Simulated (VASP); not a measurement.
# BaZnPF (P4/nmm) in VASP: notebook, part 2 of 2

VASP 6.6.1. Earlier steps stand in the parts before.

## (3) Single point, r2SCAN

This run uses another cell than the first one, of 19.14 Å³/atom.

POSCAR reads:

```
BaZnPF
1.0
    4.0579222700      0.0000000000      0.0000000000
    0.0000000000      4.0579222700      0.0000000000
    0.0000000000      0.0000000000      9.3004576000
Ba Zn P F
2 2 2 2
Direct
    0.5000000000      0.0000000000      0.3288181348
    0.0000000000      0.5000000000      0.6711818652
    0.5000000000      0.5000000000      0.0000000000
    0.0000000000      0.0000000000      0.0000000000
    0.0000000000      0.5000000000      0.1499416835
    0.5000000000      0.0000000000      0.8500583165
    0.5000000000      0.5000000000      0.5000000000
    0.0000000000      0.0000000000      0.5000000000
```

INCAR.step1 reads:

```
  ALGO = Normal
  EDIFF = 1E-4
  ENCUT = 520
  GGA = PE
  ISMEAR = -1
  LASPH = T
  LCHARG = F
  LREAL = F
  LWAVE = T
  NBANDS = 44
  NELM = 80
  PREC = Accurate
  SIGMA = 0.02
```

INCAR.step2 reads:

```
  ALGO = Normal
  EDIFF = 1E-6
  ENCUT = 520
  ISIF = 2
  ISMEAR = -1
  ISTART = 1
  LASPH = T
  LCHARG = F
  LMIXTAU = T
  LREAL = F
  LWAVE = F
  METAGGA = R2SCAN
  NBANDS = 44
  NELM = 80
  PREC = Accurate
  SIGMA = 0.02
```

KPOINTS reads:

```
k-points
0
Gamma
  8 8 4
```

Potentials or basis: VASP PAW PBE potentials, release 64 (Ba_sv, Zn, P, F).

The run is started by

```sh
$ cat potpaw_PBE.64/Ba_sv/POTCAR potpaw_PBE.64/Zn/POTCAR potpaw_PBE.64/P/POTCAR potpaw_PBE.64/F/POTCAR > POTCAR
$ cp INCAR.step1 INCAR
$ mpirun -np 1 vasp_std > vasp.out
$ cp INCAR.step2 INCAR
$ mpirun -np 1 vasp_std > vasp.out
```

OUTCAR:

```text
EDIFF = 1E-6
   ENCUT = 520
   ISIF = 2
   ISMEAR = -1
   ISTART = 1
   LASPH = T
   LREAL = F
   METAGGA = R2SCAN
   NELM = 80
   PREC = Accurate

 ion  position               nearest neighbor table
   1  0.500  0.000  0.329-   7 2.58   8 2.58   7 2.58   8 2.58   5 3.32   5 3.32   5 3.32   5 3.32
                             4 3.67   3 3.67   4 3.67   3 3.67   2 4.29   2 4.29   2 4.29   2 4.29
   2  0.000  0.500  0.671-   7 2.58   8 2.58   8 2.58   7 2.58   6 3.32   6 3.32   6 3.32   6 3.32
                             3 3.67   4 3.67   4 3.67   3 3.67   1 4.29   1 4.29   1 4.29   1 4.29
   3  0.500  0.500  0.000-   5 2.46   6 2.46   6 2.46   5 2.46   4 2.87   4 2.87   4 2.87   4 2.87
                             2 3.67   1 3.67   2 3.67   1 3.67
   4  0.000  0.000  0.000-   5 2.46   6 2.46   5 2.46   6 2.46   3 2.87   3 2.87   3 2.87   3 2.87
                             1 3.67   2 3.67   2 3.67   1 3.67
   5  0.000  0.500  0.150-   3 2.46   4 2.46   4 2.46   3 2.46   1 3.32   1 3.32   1 3.32   1 3.32

   6  0.500  0.000  0.850-   3 2.46   4 2.46   3 2.46   4 2.46   2 3.32   2 3.32   2 3.32   2 3.32

   7  0.500  0.500  0.500-   1 2.58   2 2.58   1 2.58   2 2.58
   8  0.000  0.000  0.500-   1 2.58   2 2.58   2 2.58   1 2.58

  LATTYP: Found a simple tetragonal cell.
 ALAT       =     4.0579222700
 C/A-ratio  =     2.2919260107

  Lattice vectors:

 A1 = (   4.0579222700,   0.0000000000,   0.0000000000)
 A2 = (   0.0000000000,   4.0579222700,   0.0000000000)
 A3 = (   0.0000000000,   0.0000000000,   9.3004576000)

Analysis of symmetry for initial positions (statically):
=====================================================================
 Subroutine PRICEL returns:
 Original cell was already a primitive cell.

 Routine SETGRP: Setting up the symmetry group for a
 simple tetragonal supercell.

 Subroutine GETGRP returns: Found 16 space group operations
 (whereof  8 operations were pure point group operations)
 out of a pool of 16 trial point group operations.
[... 152 lines left out ...]
  Thomas-Fermi vector in A             =   2.383001
   LORBIT       =      0    0 simple, 1 ext, 2 COOP (PROOUT), +10 PAW based schemes
   METAGGA = R2SCAN    functional components
   LHFCALC =     F    Hartree Fock is set to
   AEXX    =    0.0000 exact exchange contribution
   IVDW    =     0    specifies the selected vdW correction
   LEPSILON=     F    determine dielectric tensor
   LRPA    =     F    only Hartree local field effects (RPA)
 non-spin polarized calculation
  energy-cutoff  :      520.00
  volume of cell :      153.15
 maximum number of plane-waves:      4150
   NGX = 15   NGY = 15   NGZ = 35

 number of electron      68.0000013 magnetization

 Free energy of the ion-electron system (eV)
  ---------------------------------------------------
  ext. energy  EPLUGINS =         0.00000000
  ---------------------------------------------------
  free energy    TOTEN  =      -111.25737137 eV

  energy without entropy =     -111.25737137  energy(sigma->0) =     -111.25737137

 E-fermi :   3.9228     XC(G=0): -10.6276

 val. band max:        3.5331323320   @ k =   0.0000   0.0000   0.0000
 cond. band min:       4.2739718861   @ k =   0.0000   0.0000   0.0000
 fundamental gap:      0.7408395541
 Fermi energy:         3.9227646992

 k-point     1 :       0.0000    0.0000    0.0000
  band No.  band energies     occupation
      1     -24.6760      2.00000
      2     -24.3349      2.00000
      3     -21.4220      2.00000
      4     -21.3891      2.00000
      5      -9.4962      2.00000
      6      -9.3874      2.00000
[... 1117 lines left out ...]
     43       9.9995      0.00000
     44       9.9995      0.00000

 [... further k-points ...]

------------------------ aborting loop because EDIFF is reached ----------------------------------------

  FORCE on cell =-STRESS in cart. coord.  units (eV):
  Direction    XX          YY          ZZ          XY          YZ          ZX
  --------------------------------------------------------------------------------------
  -------------------------------------------------------------------------------------
  Total        5.1142264      5.1142264      4.7625330      0.0000000      0.0000000      0.0000000
  in kB       53.5030781     53.5030781     49.8237967      0.0000000      0.0000000      0.0000000
  external PRESSURE =      52.2766509 kB  Pullay stress =       0.0000000 kB

 VOLUME and BASIS-vectors are now :
 -----------------------------------------------------------------------------
  energy-cutoff  :      520.00
  volume of cell :      153.15
      direct lattice vectors                 reciprocal lattice vectors
     4.057922270  0.000000000  0.000000000     0.246431532  0.000000000  0.000000000
     0.000000000  4.057922270  0.000000000     0.000000000  0.246431532  0.000000000
     0.000000000  0.000000000  9.300457600     0.000000000  0.000000000  0.107521591

 POSITION                                       TOTAL-FORCE (eV/Angst)
 -----------------------------------------------------------------------------------
      2.02896      0.00000      3.05816         0.000000      0.000000     -0.144553
      0.00000      2.02896      6.24230        -0.000000      0.000000      0.144553
      2.02896      2.02896      0.00000         0.000000      0.000000     -0.000000
      0.00000      0.00000      0.00000         0.000000     -0.000000     -0.000000
      0.00000      2.02896      1.39453         0.000000     -0.000000     -0.057182
      2.02896      0.00000      7.90593         0.000000      0.000000      0.057182
      2.02896      2.02896      4.65023         0.000000     -0.000000     -0.000000
      0.00000      0.00000      4.65023         0.000000      0.000000     -0.000000
 -----------------------------------------------------------------------------------
    total drift:                                0.000000      0.000000      0.000000

  FREE ENERGIE OF THE ION-ELECTRON SYSTEM (eV)
  ---------------------------------------------------
  free  energy   TOTEN  =      -111.2573713732 eV

  energy  without entropy=     -111.2573713730  energy(sigma->0) =     -111.25737137
```

Wall time 14 min (1 thread of AMD EPYC 7R13, shared host); peak memory 0.45 GiB.

Results:

```yaml
Free_energy: -111.2574 eV
Pressure: 5.2 GPa
Largest_force: 0.145 eV/Å
Band_gap_on_the_k_mesh: 0.74 eV
```

Forces on the atoms (eV/Å):
```
Ba   0.000  0.000 -0.145
Ba   0.000  0.000  0.145
Zn   0.000  0.000  0.000
Zn   0.000  0.000  0.000
P    0.000  0.000 -0.057
P    0.000  0.000  0.057
F    0.000  0.000  0.000
F    0.000  0.000  0.000
```

Stress tensor (GPa, compression positive):
```
5.35 0.00 0.00
0.00 5.35 0.00
0.00 0.00 4.98
```

Caveat: the cell stands under pressure; semilocal functionals underestimate gaps, and a narrow one can read as zero; the PAW data sets were made with another functional, which shifts forces and pressure a little; spin-orbit coupling is left out, which moves the levels of the heavy elements.
